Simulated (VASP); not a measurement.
# Mn2S3 (P4/mmm) in VASP: single point with PBE

Aim: the single point of Mn2S3 with PBE.

Program: VASP 6.6.1. These are calculated values, not measurements. Logs are shortened: lines on timing, memory, paths and dates and some standing lists are left out, and cuts for length are marked.

## Step 1: The cell of the first run

The structure is tetragonal, space group P4/mmm (No. 123). Conventional cell: a = 3.267 Å, b = 3.267 Å, c = 7.573 Å, α = 90.00°, β = 90.00°, γ = 90.00°. Within 3.6 Å of Mn (site symmetry 4/mmm) lie 8 S at 2.70 Å and 4 Mn at 3.27 Å. Mn (site symmetry 4/mmm) has 6 S at 2.31 to 2.38 Å within 3.1 Å. Within 3.1 Å of S (site symmetry 4/mmm) lie 4 Mn at 2.31 Å. S (site symmetry 4mm) has 5 Mn at 2.38 to 2.70 Å and 1 S at 2.81 Å within 3.1 Å.

The cell was generated, and may not be a known phase.

## Step 2: Single point, PBE, collinear spin, ferromagnetic start

The input, INCAR:

```
SYSTEM = Mn2S3
PREC     = Accurate       ! precision mode
ENCUT    = 500            ! plane-wave cutoff, eV
EDIFF    = 1E-6           ! SCF threshold, eV
ISMEAR   = 0              ! smearing method
SIGMA    = 0.15           ! smearing width, eV
LREAL    = .FALSE.        ! projectors in reciprocal space
LASPH    = .TRUE.         ! aspherical terms in the spheres
NELM     = 200            ! most SCF steps
ALGO     = Normal         ! electronic algorithm
ISIF     = 2              ! what is computed and relaxed
LWAVE    = .FALSE.        ! write WAVECAR
LCHARG   = .FALSE.        ! write CHGCAR
ISPIN    = 2              ! spin polarisation
MAGMOM   = 4 4 0 0 0      ! initial moments
LORBIT   = 11             ! projections on sites
LMAXMIX  = 4              ! l up to which the mixer works
GGA      = PE             ! functional
NBANDS   = 34             ! bands
GGA_COMPAT= .FALSE.
```

The input, KPOINTS:

```
regular mesh
0
G
  3 3 2
  0 0 0
```

The input, POSCAR:

```
Mn2S3
1.0
    3.2670980061      0.0000000000      0.0000000000
    0.0000000000      3.2670980061      0.0000000000
    0.0000000000      0.0000000000      7.5726859283
Mn S
2 3
Direct
    0.5000000000      0.5000000000      0.0000000000
    0.0000000000      0.0000000000      0.5000000000
    0.5000000000      0.5000000000      0.5000000000
    0.0000000000      0.0000000000      0.8142959306
    0.0000000000      0.0000000000      0.1857040694
```

Potentials or basis: VASP PAW PBE potentials, release 64 (Mn_pv, S).

The run is started by

```sh
$ cat potpaw_PBE.64/Mn_pv/POTCAR potpaw_PBE.64/S/POTCAR > POTCAR
$ mpirun -np 1 vasp_std > vasp.out
```

OUTCAR:

```text
SYSTEM = Mn2S3
   PREC = Accurate
   ENCUT = 500
   EDIFF = 1E-6
   ISMEAR = 0
   LREAL = .FALSE.
   LASPH = .TRUE.
   NELM = 200
   ISIF = 2
   ISPIN = 2
   LORBIT = 11
   GGA = PE

 ion  position               nearest neighbor table
   1  0.500  0.500  0.000-   4 2.70   5 2.70   4 2.70   5 2.70   4 2.70   5 2.70   4 2.70   5 2.70

   2  0.000  0.000  0.500-   3 2.31   3 2.31   3 2.31   3 2.31   5 2.38   4 2.38
   3  0.500  0.500  0.500-   2 2.31   2 2.31   2 2.31   2 2.31
   4  0.000  0.000  0.814-   2 2.38   1 2.70   1 2.70   1 2.70   1 2.70
   5  0.000  0.000  0.186-   2 2.38   1 2.70   1 2.70   1 2.70   1 2.70

  LATTYP: Found a simple tetragonal cell.
 ALAT       =     3.2670980061
 C/A-ratio  =     2.3178631049

  Lattice vectors:

 A1 = (   3.2670980061,   0.0000000000,   0.0000000000)
 A2 = (   0.0000000000,   3.2670980061,   0.0000000000)
 A3 = (   0.0000000000,   0.0000000000,   7.5726859283)

Analysis of symmetry for initial positions (statically):
=====================================================================
 Subroutine PRICEL returns:
 Original cell was already a primitive cell.

 Routine SETGRP: Setting up the symmetry group for a
 simple tetragonal supercell.

 Subroutine GETGRP returns: Found 16 space group operations
 (whereof 16 operations were pure point group operations)
 out of a pool of 16 trial point group operations.

The static configuration has the point symmetry D_4h.

Analysis of symmetry for dynamics (positions and initial velocities):
=====================================================================
 Subroutine PRICEL returns:
 Original cell was already a primitive cell.

 Routine SETGRP: Setting up the symmetry group for a
 simple tetragonal supercell.

 Subroutine GETGRP returns: Found 16 space group operations
 (whereof 16 operations were pure point group operations)
 out of a pool of 16 trial point group operations.

The dynamic configuration has the point symmetry D_4h.

Analysis of structural, dynamic, and magnetic symmetry:
=====================================================================
 Subroutine PRICEL returns:
 Original cell was already a primitive cell.

 Routine SETGRP: Setting up the symmetry group for a
 simple tetragonal supercell.

 Subroutine GETGRP returns: Found 16 space group operations
[... 115 lines left out ...]
   GGA     = PE    functional components
   LHFCALC =     F    Hartree Fock is set to
   AEXX    =    0.0000 exact exchange contribution
   IVDW    =     0    specifies the selected vdW correction
   LEPSILON=     F    determine dielectric tensor
   LRPA    =     F    only Hartree local field effects (RPA)
 spin polarized calculation
 Gauss-broadening in eV      SIGMA  =   0.15
  energy-cutoff  :      500.00
  volume of cell :       80.83
 maximum number of plane-waves:      2060
 NGX is ok and might be reduce to    24
   NGX = 11   NGY = 11   NGZ = 27

 number of electron      44.0000019 magnetization       6.7366745

 Free energy of the ion-electron system (eV)
  ---------------------------------------------------
  ext. energy  EPLUGINS =         0.00000000
  ---------------------------------------------------
  free energy    TOTEN  =       -31.55521261 eV

  energy without entropy =      -31.51999328  energy(sigma->0) =      -31.53760295

 E-fermi :   6.9947     XC(G=0): -11.0415

 val. band max:        6.9832870834   @ k =   0.3333   0.3333   0.0000
 cond. band min:       7.0653222440   @ k =   0.3333   0.0000   0.0000
 fundamental gap:      0.0820351606
 Fermi energy:         6.9946818347

 spin component 1

 k-point     1 :       0.0000    0.0000    0.0000
  band No.  band energies     occupation
      1     -43.4050      1.00000
      2     -43.2811      1.00000
      3     -43.2811      1.00000
      4     -42.8717      1.00000
      5     -42.8717      1.00000
      6     -42.8436      1.00000
[... 211 lines left out ...]
     33      13.6572      0.00000
     34      15.0200      0.00000
 Fermi energy:         6.9946818347

 spin component 2

 k-point     1 :       0.0000    0.0000    0.0000
  band No.  band energies     occupation
      1     -39.8560      1.00000
      2     -39.8205      1.00000
      3     -39.8205      1.00000
      4     -39.0745      1.00000
      5     -39.0745      1.00000
      6     -39.0460      1.00000
[... 211 lines left out ...]
     33      14.3730      0.00000
     34      15.4493      0.00000

------------------------ aborting loop because EDIFF is reached ----------------------------------------

  FORCE on cell =-STRESS in cart. coord.  units (eV):
  Direction    XX          YY          ZZ          XY          YZ          ZX
  --------------------------------------------------------------------------------------
  -------------------------------------------------------------------------------------
  Total       -0.4112900     -0.4112900      0.1120340      0.0000000      0.0000000      0.0000000
  in kB       -8.1523817     -8.1523817      2.2206808      0.0000000      0.0000000      0.0000000
  external PRESSURE =      -4.6946942 kB  Pullay stress =       0.0000000 kB

 VOLUME and BASIS-vectors are now :
 -----------------------------------------------------------------------------
  energy-cutoff  :      500.00
  volume of cell :       80.83
      direct lattice vectors                 reciprocal lattice vectors
     3.267098006  0.000000000  0.000000000     0.306082033  0.000000000  0.000000000
     0.000000000  3.267098006  0.000000000     0.000000000  0.306082033  0.000000000
     0.000000000  0.000000000  7.572685928     0.000000000  0.000000000  0.132053542

 POSITION                                       TOTAL-FORCE (eV/Angst)
 -----------------------------------------------------------------------------------
      1.63355      1.63355      0.00000         0.000000      0.000000      0.000000
      0.00000      0.00000      3.78634         0.000000      0.000000      0.000000
      1.63355      1.63355      3.78634         0.000000      0.000000      0.000000
      0.00000      0.00000      6.16641         0.000000      0.000000      0.031689
      0.00000      0.00000      1.40628         0.000000      0.000000     -0.031689
 -----------------------------------------------------------------------------------
    total drift:                                0.000000     -0.000000     -0.000000

  FREE ENERGIE OF THE ION-ELECTRON SYSTEM (eV)
  ---------------------------------------------------
  free  energy   TOTEN  =       -31.5552126142 eV

  energy  without entropy=      -31.5199932843  energy(sigma->0) =      -31.53760295

 total charge

# of ion       s       p       d       tot
------------------------------------------
    1        0.194   6.153   4.943  11.290
    2        0.291   6.307   5.082  11.679
    3        1.337   2.409   0.000   3.746
    4        1.364   2.285   0.000   3.649
    5        1.364   2.285   0.000   3.649
--------------------------------------------------
tot          4.550  19.439  10.024  34.014

 magnetization (x)

# of ion       s       p       d       tot
------------------------------------------
    1        0.034   0.026   3.915   3.975
    2        0.037   0.024   2.790   2.851
    3        0.019   0.009   0.000   0.028
    4        0.009  -0.191   0.000  -0.183
    5        0.009  -0.191   0.000  -0.183
--------------------------------------------------
tot          0.107  -0.323   6.705   6.489
```

OSZICAR:

```text
N       E                     dE             d eps       ncg     rms          rms(c)
DAV:   1     0.444538940530E+03    0.44454E+03   -0.23255E+04   824   0.136E+03
DAV:   2     0.847828289363E+00   -0.44369E+03   -0.41707E+03   846   0.387E+02
DAV:   3    -0.351286800471E+02   -0.35977E+02   -0.34864E+02   972   0.114E+02
DAV:   4    -0.361058897388E+02   -0.97721E+00   -0.97166E+00   928   0.185E+01
DAV:   5    -0.361216790389E+02   -0.15789E-01   -0.15784E-01   960   0.269E+00    0.235E+01
DAV:   6    -0.398008872373E+02   -0.36792E+01   -0.56685E+01   928   0.607E+01    0.386E+01
DAV:   7    -0.313161734984E+02    0.84847E+01   -0.27918E+01   896   0.545E+01    0.118E+01
DAV:   8    -0.315290751432E+02   -0.21290E+00   -0.23056E+00   860   0.908E+00    0.602E+00
DAV:   9    -0.315561490663E+02   -0.27074E-01   -0.46406E-01   952   0.578E+00    0.316E+00
DAV:  10    -0.315797404205E+02   -0.23591E-01   -0.27838E-01   970   0.609E+00    0.308E+00
DAV:  11    -0.315517498818E+02    0.27991E-01   -0.98347E-02   954   0.348E+00    0.122E+00
DAV:  12    -0.315545685837E+02   -0.28187E-02   -0.14663E-02   900   0.987E-01    0.483E-01
DAV:  13    -0.315552070118E+02   -0.63843E-03   -0.30672E-03   924   0.409E-01    0.190E-01
DAV:  14    -0.315551999875E+02    0.70243E-05   -0.41298E-04  1040   0.200E-01    0.954E-02
DAV:  15    -0.315552089067E+02   -0.89193E-05   -0.14303E-04   886   0.952E-02    0.328E-02
DAV:  16    -0.315552128513E+02   -0.39445E-05   -0.15318E-05   948   0.274E-02    0.156E-02
DAV:  17    -0.315552126142E+02    0.23707E-06   -0.23145E-06   772   0.127E-02
   1 F= -.31555213E+02 E0= -.31537603E+02  d E =-.352193E-01  mag=     6.7365
```

stdout:

```text
POSCAR found type information on POSCAR MnS
 POSCAR found :  2 types and       5 ions
 scaLAPACK will be used
 LDA part: xc-table for (Slater+PW92), standard interpolation
 POSCAR, INCAR and KPOINTS ok, starting setup
 FFT: planning ... GRIDC
 FFT: planning ... GRID_SOFT
 FFT: planning ... GRID
 WAVECAR not read
 entering main loop
```

Run time: 43 s. Hardware: 1 thread of Intel Xeon 8481C, shared host; peak memory 0.2 GiB.

What came out:

| Quantity | Value |
| --- | --- |
| Free energy | -31.5552 eV |
| Pressure | -0.5 GPa |
| Largest force | 0.032 eV/Å |
| Net moment | 6.74 μB per cell |
| Site moments | Mn +3.98, +2.85; S +0.03, -0.18 (each value once) μB |
| Valence electrons inside the program's atomic spheres | Mn 11.29, 11.68; S 3.75, 3.65 (each value once) |

Forces in eV/Å, atoms in the order of the input:
```
Mn   0.000  0.000  0.000
Mn   0.000  0.000  0.000
S    0.000  0.000  0.000
S    0.000  0.000  0.032
S    0.000  0.000 -0.032
```

Stress tensor (GPa, compression positive):
```
-0.82  0.00  0.00
 0.00 -0.82  0.00
 0.00  0.00  0.22
```

Levels at points of the mesh, in eV from the Fermi level:
Spin up:
| k point | band 23 | band 24 | band 25 | band 26 | band 27 | band 28 |
| --- | --- | --- | --- | --- | --- | --- |
| (0.00, 0.00, 0.00) | -0.92 | -0.92 | -0.46 | -0.13 | 0.76 | 0.76 |
| (0.00, 0.00, 0.50) | -1.77 | -0.89 | -0.89 | 0.69 | 0.70 | 0.70 |
Spin down:
```csv
k point,band 16,band 17,band 18,band 19,band 20,band 21,band 22,band 23
"(0.00, 0.00, 0.00)",-1.38,-1.05,-1.05,-0.45,-0.25,-0.08,0.56,0.66
"(0.00, 0.00, 0.50)",-1.72,-1.37,-1.02,-1.02,-0.45,-0.27,0.82,0.82
```

Caveat: the k points lie up to 0.64 Å⁻¹ apart; semilocal functionals often make such compounds metallic where correlation or magnetic order opens a gap, which also shifts bond lengths; the run started ferromagnetic, and an antiferromagnetic order may lie lower in energy.
